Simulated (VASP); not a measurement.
# VO2 (P4_2/mnm) in VASP: notebook

The runs below take VO2 through single point, with PBE.

Program: VASP 6.6.1. These are calculated values, not measurements. Logs are shortened: lines on timing, memory, paths and dates and some standing lists are left out, and cuts for length are marked.

### 1 The cell of the first run

Symmetry: P4_2/mnm, No. 136, tetragonal system. The conventional cell has a = 4.550 Å, b = 4.550 Å, c = 2.740 Å, α = 90.00°, β = 90.00°, γ = 90.00°. Within 2.5 Å of V (site symmetry mmm) lie 6 O at 1.89 to 1.91 Å. Within 2.5 Å of O (site symmetry m2m) lie 3 V at 1.89 to 1.91 Å.

### 2 Single point, PBE (9.46 Å³/atom)

INCAR

```
SYSTEM = VO2
  PREC = Accurate
  ENCUT = 600
  EDIFF = 1E-6
  ISMEAR = 0
  SIGMA = 0.05
  LREAL = .FALSE.
  LASPH = .TRUE.
  NELM = 120
  ALGO = Normal
  ISIF = 2
  LWAVE = .FALSE.
  LCHARG = .TRUE.
  GGA = PE
  LELF = .TRUE.
  LVHAR = .TRUE.
  NBANDS = 34
  GGA_COMPAT = .FALSE.
```

KPOINTS

```
Automatic mesh
0
G
  6 6 10
  0 0 0
```

POSCAR

```
VO2
1.0
    4.5499720459      0.0000000000      0.0000000000
    0.0000000000      4.5499720459      0.0000000000
    0.0000000000      0.0000000000      2.7403041721
V O
2 4
Direct
    0.0000000000      0.0000000000      0.0000000000
    0.5000000000      0.5000000000      0.5000000000
    0.2966374581      0.2966374581      0.0000000000
    0.2033625419      0.7966374581      0.5000000000
    0.7033625419      0.7033625419      0.0000000000
    0.7966374581      0.2033625419      0.5000000000
```

Potentials or basis: VASP PAW PBE potentials, release 64 (V_sv, O).

Command:

```console
$ cat potpaw_PBE.64/V_sv/POTCAR potpaw_PBE.64/O/POTCAR > POTCAR
$ mpirun -np 1 vasp_std > vasp.out
```

OUTCAR:

```text
SYSTEM = VO2
   PREC = Accurate
   ENCUT = 600
   EDIFF = 1E-6
   ISMEAR = 0
   LREAL = .FALSE.
   LASPH = .TRUE.
   NELM = 120
   ISIF = 2
   GGA = PE

 ion  position               nearest neighbor table
   1  0.000  0.000  0.000-   4 1.89   6 1.89   4 1.89   6 1.89   5 1.91   3 1.91
   2  0.500  0.500  0.500-   3 1.89   5 1.89   3 1.89   5 1.89   4 1.91   6 1.91
   3  0.297  0.297  0.000-   2 1.89   2 1.89   1 1.91
   4  0.203  0.797  0.500-   1 1.89   1 1.89   2 1.91
   5  0.703  0.703  0.000-   2 1.89   2 1.89   1 1.91
   6  0.797  0.203  0.500-   1 1.89   1 1.89   2 1.91

  LATTYP: Found a simple tetragonal cell.
 ALAT       =     4.5499720459
 C/A-ratio  =     0.6022683534

  Lattice vectors:

 A1 = (   4.5499720459,   0.0000000000,   0.0000000000)
 A2 = (   0.0000000000,   4.5499720459,   0.0000000000)
 A3 = (   0.0000000000,   0.0000000000,   2.7403041721)

Analysis of symmetry for initial positions (statically):
=====================================================================
 Subroutine PRICEL returns:
 Original cell was already a primitive cell.

 Routine SETGRP: Setting up the symmetry group for a
 simple tetragonal supercell.

 Subroutine GETGRP returns: Found 16 space group operations
 (whereof  8 operations were pure point group operations)
 out of a pool of 16 trial point group operations.

The static configuration has the point symmetry D_2h.
 The point group associated with its full space group is D_4h.

Analysis of symmetry for dynamics (positions and initial velocities):
=====================================================================
 Subroutine PRICEL returns:
 Original cell was already a primitive cell.

 Routine SETGRP: Setting up the symmetry group for a
 simple tetragonal supercell.

 Subroutine GETGRP returns: Found 16 space group operations
 (whereof  8 operations were pure point group operations)
 out of a pool of 16 trial point group operations.

The dynamic configuration has the point symmetry D_2h.
 The point group associated with its full space group is D_4h.

 Subroutine INISYM returns: Found 16 space group operations
 (whereof  8 operations are pure point group operations),
 and found     1 'primitive' translations

----------------------------------------------------------------------------------------

[... 99 lines left out ...]
   NELM   =    120;   NELMIN=  2; NELMDL= -5     # of ELM steps
   EDIFF  = 0.1E-05   stopping-criterion for ELM
   LREAL  =      F    real-space projection
   EDIFFG = 0.1E-04   stopping-criterion for IOM
   NSW    =      0    number of steps for IOM
   IBRION =     -1    ionic relax: 0-MD 1-quasi-New 2-CG
   NFREE  =      0    steps in history (QN), initial steepest desc. (CG)
   ISIF   =      2    stress and relaxation
   ISYM   =      2    0-nonsym 1-usesym 2-fastsym
   POTIM  = 0.5000    time-step for ionic-motion
   TEBEG  =    0.0;   TEEND  =   0.0 temperature during run
   PSTRESS=    0.0 pullay stress
   NELECT =      50.0000    total number of electrons
   NUPDOWN=      -1.0000    fix difference up-down
   EMIN   =  10.00;   EMAX   =-10.00  energy-range for DOS
   EFERMI =   0.00;   METHOD = LEGACY
   ISMEAR =     0;   SIGMA  =   0.05  broadening in eV -4-tet -1-fermi 0-gaus
   EFERMI_NEDOS =   21; number of points for ismear=-14 and -15
   IALGO  =     38    algorithm
   IMIX   =      4    mixing-type and parameters
     AMIX     =   0.40;   BMIX     =  1.00
     AMIX_MAG =   1.60;   BMIX_MAG =  1.00
  volume/ion in A,a.u.               =       9.46        63.81
  Fermi-wavevector in a.u.,A,eV,Ry     =   1.569614  2.966140 33.520495  2.463687
  Thomas-Fermi vector in A             =   2.671470
   LORBIT       =      0    0 simple, 1 ext, 2 COOP (PROOUT), +10 PAW based schemes
   GGA     = PE    functional components
   LHFCALC =     F    Hartree Fock is set to
   AEXX    =    0.0000 exact exchange contribution
   IVDW    =     0    specifies the selected vdW correction
   LEPSILON=     F    determine dielectric tensor
   LRPA    =     F    only Hartree local field effects (RPA)
 non-spin polarized calculation
 Gauss-broadening in eV      SIGMA  =   0.05
  energy-cutoff  :      600.00
  volume of cell :       56.73
 maximum number of plane-waves:      1914
   NGX = 19   NGY = 19   NGZ = 11

 number of electron      49.9999981 magnetization

 Free energy of the ion-electron system (eV)
  ---------------------------------------------------
  ext. energy  EPLUGINS =         0.00000000
  ---------------------------------------------------
  free energy    TOTEN  =       -51.70703943 eV

  energy without entropy =      -51.69899380  energy(sigma->0) =      -51.70301661

 E-fermi :   6.9560     XC(G=0): -12.0052

 val. band max:        6.9555753537   @ k =   0.5000   0.0000   0.3000
 cond. band min:       6.9611418335   @ k =   0.3333   0.3333   0.2000
 fundamental gap:      0.0055664798
 Fermi energy:         6.9560220081

 k-point     1 :       0.0000    0.0000    0.0000
  band No.  band energies     occupation
      1     -58.7817      2.00000
      2     -58.7707      2.00000
      3     -32.6788      2.00000
      4     -32.6788      2.00000
      5     -32.5699      2.00000
      6     -32.5490      2.00000
[... 877 lines left out ...]
     33      11.4007      0.00000
     34      11.4007      0.00000

 [... further k-points ...]

------------------------ aborting loop because EDIFF is reached ----------------------------------------

  FORCE on cell =-STRESS in cart. coord.  units (eV):
  Direction    XX          YY          ZZ          XY          YZ          ZX
  --------------------------------------------------------------------------------------
  -------------------------------------------------------------------------------------
  Total        3.9315321      3.9315321      4.0677544     -0.0000000      0.0000000      0.0000000
  in kB      111.0340497    111.0340497    114.8812300     -0.0000000      0.0000000      0.0000000
  external PRESSURE =     112.3164431 kB  Pullay stress =       0.0000000 kB

 VOLUME and BASIS-vectors are now :
 -----------------------------------------------------------------------------
  energy-cutoff  :      600.00
  volume of cell :       56.73
      direct lattice vectors                 reciprocal lattice vectors
     4.549972046  0.000000000  0.000000000     0.219781570  0.000000000  0.000000000
     0.000000000  4.549972046  0.000000000     0.000000000  0.219781570  0.000000000
     0.000000000  0.000000000  2.740304172     0.000000000  0.000000000  0.364922993

 POSITION                                       TOTAL-FORCE (eV/Angst)
 -----------------------------------------------------------------------------------
      0.00000      0.00000      0.00000         0.000000      0.000000      0.000000
      2.27499      2.27499      1.37015         0.000000      0.000000      0.000000
      1.34969      1.34969      0.00000        -0.023149     -0.023149      0.000000
      0.92529      3.62468      1.37015         0.023149     -0.023149      0.000000
      3.20028      3.20028      0.00000         0.023149      0.023149     -0.000000
      3.62468      0.92529      1.37015        -0.023149      0.023149      0.000000
 -----------------------------------------------------------------------------------
    total drift:                                0.000000      0.000000     -0.000000

  FREE ENERGIE OF THE ION-ELECTRON SYSTEM (eV)
  ---------------------------------------------------
  free  energy   TOTEN  =       -51.7070394282 eV

  energy  without entropy=      -51.6989938016  energy(sigma->0) =      -51.70301661
```

OSZICAR:

```text
N       E                     dE             d eps       ncg     rms          rms(c)
DAV:   1     0.685585341229E+03    0.68559E+03   -0.30276E+04  4080   0.181E+03
DAV:   2    -0.662289627032E+01   -0.69221E+03   -0.64878E+03  4390   0.532E+02
DAV:   3    -0.672389835578E+02   -0.60616E+02   -0.59478E+02  4320   0.163E+02
DAV:   4    -0.684401005083E+02   -0.12011E+01   -0.11976E+01  4822   0.229E+01
DAV:   5    -0.684546960702E+02   -0.14596E-01   -0.14584E-01  4634   0.256E+00    0.499E+01
DAV:   6    -0.556540052223E+02    0.12801E+02   -0.72987E+01  5114   0.836E+01    0.233E+01
DAV:   7    -0.539106999192E+02    0.17433E+01   -0.35659E+01  4560   0.692E+01    0.232E+01
DAV:   8    -0.518466777725E+02    0.20640E+01   -0.32104E+00  4176   0.203E+01    0.552E+00
DAV:   9    -0.517080727531E+02    0.13861E+00   -0.40901E-01  4910   0.640E+00    0.126E+00
DAV:  10    -0.517074569395E+02    0.61581E-03   -0.68627E-02  4146   0.231E+00    0.519E-01
DAV:  11    -0.517094418722E+02   -0.19849E-02   -0.26244E-03  4378   0.589E-01    0.616E-01
DAV:  12    -0.517072852681E+02    0.21566E-02   -0.47393E-03  4648   0.954E-01    0.137E-01
DAV:  13    -0.517070369649E+02    0.24830E-03   -0.48175E-04  4140   0.224E-01    0.810E-02
DAV:  14    -0.517070398275E+02   -0.28626E-05   -0.88536E-05  4456   0.711E-02    0.193E-02
DAV:  15    -0.517070394282E+02    0.39936E-06   -0.97174E-06  4086   0.417E-02
   1 F= -.51707039E+02 E0= -.51703017E+02  d E =-.804563E-02
```

Run time: 2.3 min. Hardware: 1 thread of Intel Xeon 8259CL, shared host; peak memory 0.25 GiB.

What came out:

```
Free energy            : -51.7070 eV
Pressure               : 11.2 GPa
Largest force          : 0.033 eV/Å
Band gap on the k mesh : zero (bands 25 and 26 overlap by 1.56 eV)
```

Forces in eV/Å, atoms in the order of the input:
```
V    0.000  0.000  0.000
V    0.000  0.000  0.000
O   -0.023 -0.023  0.000
O    0.023 -0.023  0.000
O    0.023  0.023  0.000
O   -0.023  0.023  0.000
```

Levels at points of the mesh, in eV from the Fermi level:
```
           k point  band 22  band 23  band 24  band 25  band 26  band 27  band 28  band 29
(0.00, 0.00, 0.00)    -2.29    -2.23    -1.77    -0.75    -0.74     0.11     0.12     0.12
(0.50, 0.00, 0.00)    -3.28    -2.53    -2.53    -0.09    -0.09     0.74     0.74     1.39
(0.50, 0.50, 0.00)    -3.19    -2.85    -2.85    -0.80    -0.80     0.14     0.14     1.77
(0.00, 0.00, 0.50)    -4.32    -3.43    -3.43     0.75     0.75     1.21     1.21     1.30
(0.50, 0.00, 0.50)    -4.07    -2.89    -2.89    -0.55    -0.55     1.24     1.24     1.57
(0.50, 0.50, 0.50)    -3.27    -2.52    -2.52     0.42     0.42     0.62     0.62     1.29
```

Caveat: the cell stands under pressure; the run has no spin polarisation; semilocal functionals often make such compounds metallic where correlation or magnetic order opens a gap, which also shifts bond lengths. With open d or f shells a metallic result of PBE can be an artefact of self-interaction; +U or a hybrid may open a gap.

(Part 1 of 2 ends here.)
